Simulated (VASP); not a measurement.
# Ta3HC4 in VASP: a series of runs, part 2 of 2

VASP 6.6.1. The steps go on from the part before.

**3. Relaxation of the atoms, PBEsol**

Input file INCAR:

```
SYSTEM = Ta3HC4
PREC = Accurate
ENCUT = 520
EDIFF = 1E-7
ISMEAR = 0
SIGMA = 0.1
LREAL = .False.
LASPH = .True.
NELM = 120
ALGO = Normal
ISIF = 2
LWAVE = .False.
LCHARG = .False.
LDIPOL = .True.
IDIPOL = 3
DIPOL = 0.5 0.5 0.479
GGA = PS
IBRION = 2
NSW = 90
EDIFFG = -0.03
GGA_COMPAT = .False.
NELMIN = 4
NELMDL = -8
```

Input file KPOINTS:

```
Automatic mesh
0
Gamma
  9 9 1
  0 0 0
```

Input file POSCAR:

```
Ta3HC4
1.0
    3.1393032007      0.0000000000      0.0000000000
   -1.5696516003      2.7187163220      0.0000000000
    0.0000000000      0.0000000000     26.6896909896
C Ta H
4 3 1
Selective dynamics
Direct
    0.3333333333      0.6666666667      0.3184750248  F F F
    0.0000000000      0.0000000000      0.4145132416  F F F
    0.6666666667      0.3333333333      0.5091007386  T T T
    0.3333333333      0.6666666667      0.5999630155  T T T
    0.6666666667      0.3333333333      0.3664941332  F F F
    0.3333333333      0.6666666667      0.4634286839  T T T
    0.0000000000      0.0000000000      0.5625887657  T T T
    0.6666666667      0.3333333333      0.5954668975  T T T
```

Potentials or basis: VASP PAW PBE potentials, release 64 (C, Ta_pv, H).

Run with:

```sh
$ cat potpaw_PBE.64/C/POTCAR potpaw_PBE.64/Ta_pv/POTCAR potpaw_PBE.64/H/POTCAR > POTCAR
$ mpirun -np 1 vasp_std > vasp.out
```

OUTCAR:

```text
SYSTEM = Ta3HC4
   PREC = Accurate
   ENCUT = 520
   EDIFF = 1E-7
   ISMEAR = 0
   LREAL = .False.
   LASPH = .True.
   NELM = 120
   ISIF = 2
   GGA = PS
   IBRION = 2
   NSW = 90
   EDIFFG = -0.03
   NELMIN = 4
   NELMDL = -8

 ion  position               nearest neighbor table
   1  0.333  0.667  0.318-   5 2.22   5 2.22   5 2.22
   2  0.000  0.000  0.415-   5 2.22   5 2.22   5 2.22   6 2.23   6 2.23   6 2.23
   3  0.667  0.333  0.509-   6 2.18   6 2.18   6 2.18   7 2.31   7 2.31   7 2.31
   4  0.333  0.667  0.600-   7 2.07   7 2.07   7 2.07
   5  0.667  0.333  0.366-   2 2.22   1 2.22   1 2.22   2 2.22   2 2.22   1 2.22   6 3.16   6 3.16
                             6 3.16
   6  0.333  0.667  0.463-   3 2.18   3 2.18   3 2.18   2 2.23   2 2.23   2 2.23   5 3.16   5 3.16
                             5 3.16   7 3.21   7 3.21   7 3.21
   7  0.000  0.000  0.563-   8 2.01   8 2.01   8 2.01   4 2.07   4 2.07   4 2.07   3 2.31   3 2.31
                             3 2.31   6 3.21   6 3.21   6 3.21
   8  0.667  0.333  0.595-   7 2.01   7 2.01   7 2.01

  LATTYP: Found a hexagonal cell.
 ALAT       =     3.1393032007
 C/A-ratio  =     8.5017882260

  Lattice vectors:

 A1 = (   3.1393032007,   0.0000000000,   0.0000000000)
 A2 = (  -1.5696516003,   2.7187163220,   0.0000000000)
 A3 = (   0.0000000000,   0.0000000000,  26.6896909896)

Analysis of symmetry for initial positions (statically):
[... 320 lines left out ...]
------------------------ aborting loop because EDIFF is reached ----------------------------------------
[... 79 lines left out ...]
--------------------------------------- Ionic step       14  -------------------------------------------

 number of electron      49.9999997 magnetization

 dipolmoment           0.000000      0.000000     -0.067738 electrons x Angstroem

 Free energy of the ion-electron system (eV)
  ---------------------------------------------------
  ext. energy  EPLUGINS =         0.00000000
  ---------------------------------------------------
  free energy    TOTEN  =       -76.69133273 eV

  energy without entropy =      -76.67934616  energy(sigma->0) =      -76.68533945

 E-fermi :  -1.4020     XC(G=0):  -5.0386

 val. band max:       -1.4464709688   @ k =   0.4444   0.0000   0.0000
 cond. band min:      -1.3449984568   @ k =   0.3333   0.0000   0.0000
 fundamental gap:      0.1014725120
 Fermi energy:        -1.4019967039

 k-point     1 :       0.0000    0.0000    0.0000
  band No.  band energies     occupation
      1     -36.8460      2.00000
      2     -36.5581      2.00000
      3     -36.4026      2.00000
      4     -36.4026      2.00000
      5     -36.3453      2.00000
      6     -36.3453      2.00000
[... 385 lines left out ...]
     29       0.8849      0.00000
     30       1.4907      0.00000

------------------------ aborting loop because EDIFF is reached ----------------------------------------

 vacuum level on the upper side and lower side of the slab       (xc-potential included)        -0.715         0.693

  FORCE on cell =-STRESS in cart. coord.  units (eV):
  Direction    XX          YY          ZZ          XY          YZ          ZX
  --------------------------------------------------------------------------------------
  -------------------------------------------------------------------------------------
  Total       -1.9469239     -1.9469239     -3.5037815     -0.0000000      0.0000000      0.0000000
  in kB      -13.6936382    -13.6936382    -24.6437558     -0.0000000      0.0000000      0.0000000
  external PRESSURE =     -17.3436774 kB  Pullay stress =       0.0000000 kB
[... 23 lines left out ...]
  FREE ENERGIE OF THE ION-ELECTRON SYSTEM (eV)
  ---------------------------------------------------
  free  energy   TOTEN  =       -76.6913327312 eV

  energy  without entropy=      -76.6793461616  energy(sigma->0) =      -76.68533945

 reached required accuracy - stopping structural energy minimisation

 vacuum level on the upper side and lower side of the slab         3.793         5.229
```

OSZICAR:

```text
N       E                     dE             d eps       ncg     rms          rms(c)
DAV:   1     0.385419255211E+03    0.38542E+03   -0.27001E+04   920   0.144E+03
DAV:   2    -0.559164720897E+02   -0.44134E+03   -0.43338E+03   896   0.361E+02
DAV:   3    -0.848682568649E+02   -0.28952E+02   -0.28356E+02   892   0.851E+01
[... 278 lines left out ...]
DAV:   2    -0.766913329972E+02   -0.30058E-04   -0.37050E-04   752   0.125E-01    0.125E-02
DAV:   3    -0.766913443806E+02   -0.11383E-04   -0.96306E-05   984   0.448E-02    0.163E-02
DAV:   4    -0.766913333698E+02    0.11011E-04   -0.11298E-04  1000   0.453E-02    0.682E-03
DAV:   5    -0.766913327493E+02    0.62056E-06   -0.81814E-06   794   0.114E-02    0.220E-03
DAV:   6    -0.766913327312E+02    0.18026E-07   -0.66348E-07   826   0.658E-03
  14 F= -.76691333E+02 E0= -.76685339E+02  d E =-.918802E-02
```

It took 43 min on 1 thread of Oxide Virtual Turin-like, shared host; peak memory 0.35 GiB.

Results:

```yaml
Free_energy: -76.6913 eV
Energy_gained_by_relaxing: 54.3 meV/atom
Ionic_steps: 14
Band_gap_on_the_k_mesh: 0.10 eV (least direct gap 0.11 eV)
```

Step by step:
| step | energy change (eV) | largest force on free atoms (eV/Å) | pressure (GPa) |
| --- | --- | --- | --- |
| 1 | 0.0000 | 2.3403 | 0.42 |
| 2 | -0.2044 | 1.1377 | -0.59 |
| 3 | -0.2129 | 1.1801 | -0.50 |
| 4 | -0.3056 | 0.9142 | -0.55 |
| 5 | -0.3664 | 0.9420 | -0.53 |
| 6 | -0.4001 | 0.5344 | -0.49 |
| 7 | -0.4003 | 0.5017 | -0.49 |
| 8 | -0.4103 | 0.3309 | -0.62 |
| 9 | -0.4103 | 0.3509 | -0.62 |
| 10 | -0.4191 | 0.2589 | -0.81 |
| 11 | -0.4253 | 0.3737 | -1.14 |
| 12 | -0.4307 | 0.2321 | -1.35 |
| 13 | -0.4345 | 0.0346 | -1.75 |
| 14 | -0.4345 | 0.0250 | -1.73 |

Final structure:
```xyz
8
Lattice="3.1393 0.0000 0.0000 -1.5697 2.7187 0.0000 0.0000 0.0000 26.6897" Properties=species:S:1:pos:R:3 pbc="T T T"
C     0.0000    1.8125    8.5000
C     0.0000    0.0000   11.0632
C     1.5697    0.9062   13.6266
C     0.0000    1.8125   16.0974
Ta    1.5697    0.9062    9.7816
Ta    0.0000    1.8125   12.3146
Ta    0.0000    0.0000   14.9852
H     1.5697    0.9062   16.2998
```

Levels at points of the mesh, in eV from the valence-band top:
```
           k point  band 21  band 22  band 23  band 24  band 25  band 26  band 27  band 28  band 29  band 30
(0.00, 0.00, 0.00)    -1.72    -1.72    -0.41    -0.15    -0.15     0.53     0.53     0.81     1.19     1.19
```

Caveat: the PAW data sets were made with another functional, which shifts forces and pressure a little; spin-orbit coupling is left out, which moves the levels of the heavy elements.

The gap in the log of VASP goes by the Fermi energy; the results here count the filled bands.